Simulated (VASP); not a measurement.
# MoS2 in VASP: single point with PBE+D3(BJ)

Aim: the single point of MoS2 with PBE+D3(BJ).

All numbers are computed with VASP 6.6.1; they aren't measurements. Logs are shortened: lines on timing, memory, paths and dates and some standing lists are left out, and cuts for length are marked.

## Step 1: The cell of the first run

The cell holds a slab with vacuum, 3 atoms: a = 3.154 Å, b = 3.154 Å, c = 23.770 Å, α = 90.00°, β = 90.00°, γ = 120.00°.

## Step 2: Single point, PBE+D3(BJ)

File INCAR:

```
  PREC = Accurate
  ENCUT = 400
  EDIFF = 1E-6
  ISMEAR = 0
  SIGMA = 0.05
  LREAL = F
  LASPH = T
  NELM = 120
  ALGO = Normal
  ISIF = 2
  LWAVE = F
  LCHARG = T
  LDIPOL = T
  IDIPOL = 3
  DIPOL = 0.5 0.5 0.255
  GGA = PE
  IVDW = 12
  LELF = T
  LVHAR = T
  LVACPOTAV = T
  NBANDS = 20
  GGA_COMPAT = F
  NELMDL = -8
```

File KPOINTS:

```
Automatic mesh
0
Gamma
  14 14 1
```

File POSCAR:

```
MoS2
1.0
    3.1540344390      0.0000000000      0.0000000000
   -1.5770172195      2.7314739486      0.0000000000
    0.0000000000      0.0000000000     23.7698274688
Mo S
1 2
Direct
    0.0000000000      0.0000000000      0.2552587677
    0.3333333333      0.6666666667      0.3212018995
    0.3333333333      0.6666666667      0.1893156358
```

Potentials or basis: VASP PAW PBE potentials, release 64 (Mo_sv, S).

Command:

```bash
cat potpaw_PBE.64/Mo_sv/POTCAR potpaw_PBE.64/S/POTCAR > POTCAR
mpirun -np 1 vasp_std > vasp.out
```

OUTCAR:

```text
PREC = Accurate
   ENCUT = 400
   EDIFF = 1E-6
   ISMEAR = 0
   LREAL = F
   LASPH = T
   NELM = 120
   ISIF = 2
   GGA = PE
   IVDW = 12
   NELMDL = -8
 IVDW          = 12

 ion  position               nearest neighbor table
   1  0.000  0.000  0.255-   2 2.40   2 2.40   2 2.40   3 2.40   3 2.40   3 2.40
   2  0.333  0.667  0.321-   1 2.40   1 2.40   1 2.40
   3  0.333  0.667  0.189-   1 2.40   1 2.40   1 2.40

  LATTYP: Found a hexagonal cell.
 ALAT       =     3.1540344390
 C/A-ratio  =     7.5363246434

  Lattice vectors:

 A1 = (   3.1540344390,   0.0000000000,   0.0000000000)
 A2 = (  -1.5770172195,   2.7314739486,   0.0000000000)
 A3 = (   0.0000000000,   0.0000000000,  23.7698274688)

Analysis of symmetry for initial positions (statically):
=====================================================================
 Subroutine PRICEL returns:
 Original cell was already a primitive cell.

 Routine SETGRP: Setting up the symmetry group for a
 hexagonal supercell.

 Subroutine GETGRP returns: Found 12 space group operations
 (whereof  6 operations were pure point group operations)
 out of a pool of 24 trial point group operations.

The static configuration has the point symmetry C_3v.
 The point group associated with its full space group is D_3h.

Analysis of symmetry for dynamics (positions and initial velocities):
=====================================================================
 Subroutine PRICEL returns:
 Original cell was already a primitive cell.

 Routine SETGRP: Setting up the symmetry group for a
 hexagonal supercell.

 Subroutine GETGRP returns: Found 12 space group operations
 (whereof  6 operations were pure point group operations)
 out of a pool of 24 trial point group operations.

The dynamic configuration has the point symmetry C_3v.
 The point group associated with its full space group is D_3h.

 Subroutine INISYM returns: Found 12 space group operations
 (whereof  6 operations are pure point group operations),
 and found     1 'primitive' translations

----------------------------------------------------------------------------------------

                                     Primitive cell

  volume of cell :     204.7809

  direct lattice vectors                    reciprocal lattice vectors
     3.154034439  0.000000000  0.000000000     0.317054243  0.183051352  0.000000000
    -1.577017220  2.731473949  0.000000000     0.000000000  0.366102705  0.000000000
     0.000000000  0.000000000 23.769827469     0.000000000  0.000000000  0.042070141

  length of vectors
     3.154034439  3.154034439 23.769827469     0.366102705  0.366102705  0.042070141

  position of ions in fractional coordinates (direct lattice)
     0.000000000  0.000000000  0.255258768
     0.333333333  0.666666667  0.321201899
     0.333333333  0.666666667  0.189315636

  ion indices of the primitive-cell ions
   primitive index   ion index
                 1           1
                 2           2
                 3           3

----------------------------------------------------------------------------------------

 KPOINTS: Automatic mesh

Automatic generation of k-mesh.
 Grid dimensions read from file:
 generate k-points for:   14   14    1

 Generating k-lattice:

  Cartesian coordinates                     Fractional coordinates (reciprocal lattice)
     0.022646732  0.013075097  0.000000000     0.071428571  0.000000000  0.000000000
     0.000000000  0.026150193  0.000000000     0.000000000  0.071428571  0.000000000
     0.000000000  0.000000000  0.042070141     0.000000000  0.000000000  1.000000000

  Length of vectors
     0.026150193  0.026150193  0.042070141

  Shift w.r.t. Gamma in fractional coordinates (k-lattice)
     0.000000000  0.000000000  0.000000000

 Subroutine IBZKPT returns following result:
 ===========================================

 Found     24 irreducible k-points:

 Following reciprocal coordinates:
            Coordinates               Weight
  0.000000  0.000000  0.000000      1.000000
  0.071429  0.000000  0.000000      6.000000
  0.142857 -0.000000  0.000000      6.000000
  0.214286 -0.000000  0.000000      6.000000
  0.285714  0.000000  0.000000      6.000000
  0.357143 -0.000000  0.000000      6.000000
[... 16 lines left out ...]
  0.285714  0.285714  0.000000      6.000000
  0.357143  0.285714  0.000000      6.000000
   k-points           NKPTS =     24   k-points in BZ     NKDIM =     24   number of bands    NBANDS=     20
   number of dos      NEDOS =    301   number of ions     NIONS =      3
   total plane-waves  NPLWV =  92160
   dimension x,y,z NGX =    24 NGY =   24 NGZ =  160
   dimension x,y,z NGXF=    48 NGYF=   48 NGZF=  320
   ions per type =               1   2
   NGX,Y,Z   is equivalent  to a cutoff of  12.65, 12.65, 11.19 a.u.
   NGXF,Y,Z  is equivalent  to a cutoff of  25.30, 25.30, 22.38 a.u.
 SYSTEM =  unknown system
   PREC   = accura    normal or accurate (medium, high low for compatibility)
   ISTART =      0    job   : 0-new  1-cont  2-samecut
   ICHARG =      2    charge: 1-file 2-atom 10-const
   ISPIN  =      1    spin polarized calculation?
   LNONCOLLINEAR =      F non collinear calculations
   LSORBIT =      F    spin-orbit coupling
   LASPH  =      T    aspherical Exc in radial PAW
   ENCUT  =  400.0 eV  29.40 Ry    5.42 a.u.   5.14  5.14 38.76*2*pi/ulx,y,z
   NELM   =    120;   NELMIN=  2; NELMDL= -8     # of ELM steps
   EDIFF  = 0.1E-05   stopping-criterion for ELM
   LREAL  =      F    real-space projection
[... 7 lines left out ...]
   TEBEG  =    0.0;   TEEND  =   0.0 temperature during run
   PSTRESS=    0.0 pullay stress
   NELECT =      26.0000    total number of electrons
   NUPDOWN=      -1.0000    fix difference up-down
   EMIN   =  10.00;   EMAX   =-10.00  energy-range for DOS
   EFERMI =   0.00;   METHOD = LEGACY
   ISMEAR =     0;   SIGMA  =   0.05  broadening in eV -4-tet -1-fermi 0-gaus
   EFERMI_NEDOS =   21; number of points for ismear=-14 and -15
   IALGO  =     38    algorithm
   IMIX   =      4    mixing-type and parameters
     AMIX     =   0.40;   BMIX     =  1.00
     AMIX_MAG =   1.60;   BMIX_MAG =  1.00
  volume/ion in A,a.u.               =      68.26       460.64
  Fermi-wavevector in a.u.,A,eV,Ry     =   0.822816  1.554897  9.211502  0.677026
  Thomas-Fermi vector in A             =   1.934217
   LORBIT       =      0    0 simple, 1 ext, 2 COOP (PROOUT), +10 PAW based schemes
   GGA     = PE    functional components
   LHFCALC =     F    Hartree Fock is set to
   AEXX    =    0.0000 exact exchange contribution
   IVDW    =    12    specifies the selected vdW correction
   LEPSILON=     F    determine dielectric tensor
   LRPA    =     F    only Hartree local field effects (RPA)
 non-spin polarized calculation
 Gauss-broadening in eV      SIGMA  =   0.05
  energy-cutoff  :      400.00
  volume of cell :      204.78
 maximum number of plane-waves:      3749
 NGX is ok and might be reduce to    24
   NGX = 11   NGY = 11   NGZ = 77

 dipolmoment           0.000000      0.000000     -0.000001 electrons x Angstroem

 number of electron      26.0000001 magnetization

 dipolmoment           0.000000      0.000000      0.000001 electrons x Angstroem

 Free energy of the ion-electron system (eV)
  ---------------------------------------------------
  ext. energy  EPLUGINS =         0.00000000
  ---------------------------------------------------
  free energy    TOTEN  =       -21.84050498 eV

  energy without entropy =      -21.84050498  energy(sigma->0) =      -21.84050498

 E-fermi :  -2.3162     XC(G=0):  -3.2599

 val. band max:       -2.6164151127   @ k =   0.3571   0.2857   0.0000
 cond. band min:      -0.7186978812   @ k =   0.3571   0.2857   0.0000
 fundamental gap:      1.8977172315
 Fermi energy:        -2.3162286369

 k-point     1 :       0.0000    0.0000    0.0000
  band No.  band energies     occupation
      1     -63.3959      2.00000
      2     -37.5588      2.00000
      3     -37.3204      2.00000
      4     -37.3204      2.00000
      5     -16.7273      2.00000
      6     -15.4250      2.00000
[... 12 lines left out ...]
     19       2.9777      0.00000
     20       3.5016      0.00000

 k-point     2 :       0.0714    0.0000    0.0000
  band No.  band energies     occupation
      1     -63.3939      2.00000
      2     -37.5547      2.00000
      3     -37.3411      2.00000
      4     -37.3251      2.00000
      5     -16.6489      2.00000
      6     -15.3922      2.00000
[... 12 lines left out ...]
     19       3.0799      0.00000
     20       3.6266      0.00000

 k-point     3 :       0.1429   -0.0000    0.0000
  band No.  band energies     occupation
      1     -63.3880      2.00000
      2     -37.5434      2.00000
      3     -37.3986      2.00000
      4     -37.3382      2.00000
      5     -16.4225      2.00000
      6     -15.2976      2.00000
[... 12 lines left out ...]
     19       3.3800      0.00000
     20       3.9460      0.00000

 k-point     4 :       0.2143   -0.0000    0.0000
  band No.  band energies     occupation
      1     -63.3796      2.00000
      2     -37.5270      2.00000
      3     -37.4814      2.00000
      4     -37.3571      2.00000
      5     -16.0748      2.00000
      6     -15.1529      2.00000
[... 12 lines left out ...]
     19       3.8597      0.00000
     20       4.4431      0.00000

 k-point     5 :       0.2857    0.0000    0.0000
  band No.  band energies     occupation
      1     -63.3702      2.00000
      2     -37.5718      2.00000
      3     -37.5086      2.00000
      4     -37.3781      2.00000
      5     -15.6523      2.00000
      6     -14.9793      2.00000
[... 12 lines left out ...]
     19       4.4712      0.00000
     20       5.1165      0.00000

 k-point     6 :       0.3571   -0.0000    0.0000
  band No.  band energies     occupation
      1     -63.3617      2.00000
      2     -37.6521      2.00000
      3     -37.4921      2.00000
      4     -37.3970      2.00000
      5     -15.2261      2.00000
      6     -14.8087      2.00000
[... 12 lines left out ...]
     19       5.0314      0.00000
     20       5.1634      0.00000

 k-point     7 :       0.4286   -0.0000    0.0000
  band No.  band energies     occupation
      1     -63.3558      2.00000
      2     -37.7071      2.00000
      3     -37.4806      2.00000
      4     -37.4099      2.00000
      5     -14.8957      2.00000
      6     -14.6809      2.00000
[... 12 lines left out ...]
     19       5.2637      0.00000
     20       5.4799      0.00000
[... 277 lines left out ...]
 k-point    20 :       0.2143    0.2143    0.0000
  band No.  band energies     occupation
      1     -63.3595      2.00000
      2     -37.6273      2.00000
      3     -37.4877      2.00000
      4     -37.4491      2.00000
      5     -15.1189      2.00000
      6     -14.7496      2.00000
[... 12 lines left out ...]
     19       5.4212      0.00000
     20       5.7985      0.00000

 k-point    21 :       0.2857    0.2143    0.0000
  band No.  band energies     occupation
      1     -63.3537      2.00000
      2     -37.6573      2.00000
      3     -37.4866      2.00000
      4     -37.4765      2.00000
      5     -14.7972      2.00000
      6     -14.6108      2.00000
[... 12 lines left out ...]
     19       5.9272      0.00000
     20       6.0994      0.00000

 k-point    22 :       0.3571    0.2143    0.0000
  band No.  band energies     occupation
      1     -63.3505      2.00000
      2     -37.6717      2.00000
      3     -37.5095      2.00000
      4     -37.4702      2.00000
      5     -14.6055      2.00000
      6     -14.5275      2.00000
[... 12 lines left out ...]
     19       6.0933      0.00000
     20       6.6695      0.00000

 k-point    23 :       0.2857    0.2857    0.0000
  band No.  band energies     occupation
      1     -63.3500      2.00000
      2     -37.6503      2.00000
      3     -37.5369      2.00000
      4     -37.4693      2.00000
      5     -14.5830      2.00000
      6     -14.5102      2.00000
[... 12 lines left out ...]
     19       5.5354      0.00000
     20       6.6984      0.00000

 k-point    24 :       0.3571    0.2857    0.0000
  band No.  band energies     occupation
      1     -63.3487      2.00000
      2     -37.6396      2.00000
      3     -37.5630      2.00000
      4     -37.4668      2.00000
      5     -14.5042      2.00000
      6     -14.4721      2.00000
[... 12 lines left out ...]
     19       5.3230      0.00000
     20       7.0062      0.00000

------------------------ aborting loop because EDIFF is reached ----------------------------------------

 Edisp (eV)   -0.95781

 E8    (eV) :    -0.4144

  FORCE on cell =-STRESS in cart. coord.  units (eV):
  Direction    XX          YY          ZZ          XY          YZ          ZX
  --------------------------------------------------------------------------------------
  -------------------------------------------------------------------------------------
  Total      -0.13102    -0.13102    -0.15608     0.00000     0.00000     0.00000
  in kB      -1.02506    -1.02506    -1.22115     0.00000     0.00000     0.00000
  external pressure =       -1.09 kB  Pullay stress =        0.00 kB

 VOLUME and BASIS-vectors are now :
 -----------------------------------------------------------------------------
  energy-cutoff  :      400.00
  volume of cell :      204.78
      direct lattice vectors                 reciprocal lattice vectors
     3.154034439  0.000000000  0.000000000     0.317054243  0.183051352  0.000000000
    -1.577017220  2.731473949  0.000000000     0.000000000  0.366102705  0.000000000
     0.000000000  0.000000000 23.769827469     0.000000000  0.000000000  0.042070141

 POSITION                                       TOTAL-FORCE (eV/Angst)
 -----------------------------------------------------------------------------------
      0.00000      0.00000      6.06746         0.000000     -0.000000      0.000000
     -0.00000      1.82098      7.63491        -0.000000      0.000000     -0.009451
     -0.00000      1.82098      4.50000        -0.000000      0.000000      0.009451
 -----------------------------------------------------------------------------------
    total drift:                                0.000000     -0.000000      0.000092

  FREE ENERGIE OF THE ION-ELECTRON SYSTEM (eV)
  ---------------------------------------------------
  free  energy   TOTEN  =       -22.7983177320 eV

  energy  without entropy=      -22.7983177320  energy(sigma->0) =      -22.79831773

 vacuum level on the upper side and lower side of the slab         3.327         3.327
```

It took 2.2 min on 1 thread of Intel Xeon 8259CL, shared host; peak memory 0.3 GiB.

What came out:

| Property | Result |
| --- | --- |
| Free energy | -22.7983 eV |
| Largest force | 0.009 eV/Å |
| Band gap on the k mesh | 1.90 eV |
| Dispersion energy per atom | -0.319 eV |

Forces in eV/Å, atoms in the order of the input:
```
Mo   0.000  0.000  0.000
S    0.000  0.000 -0.009
S    0.000  0.000  0.009
```

Levels at points of the mesh, in eV from the valence-band top:
| k point | band 10 | band 11 | band 12 | band 13 | band 14 | band 15 | band 16 | band 17 |
| --- | --- | --- | --- | --- | --- | --- | --- | --- |
| (0.00, 0.00, 0.00) | -1.81 | -1.40 | -1.40 | -0.04 | 2.89 | 2.89 | 3.12 | 3.12 |
| (0.50, 0.00, 0.00) | -3.10 | -1.90 | -0.86 | -0.60 | 2.40 | 2.90 | 3.97 | 4.43 |
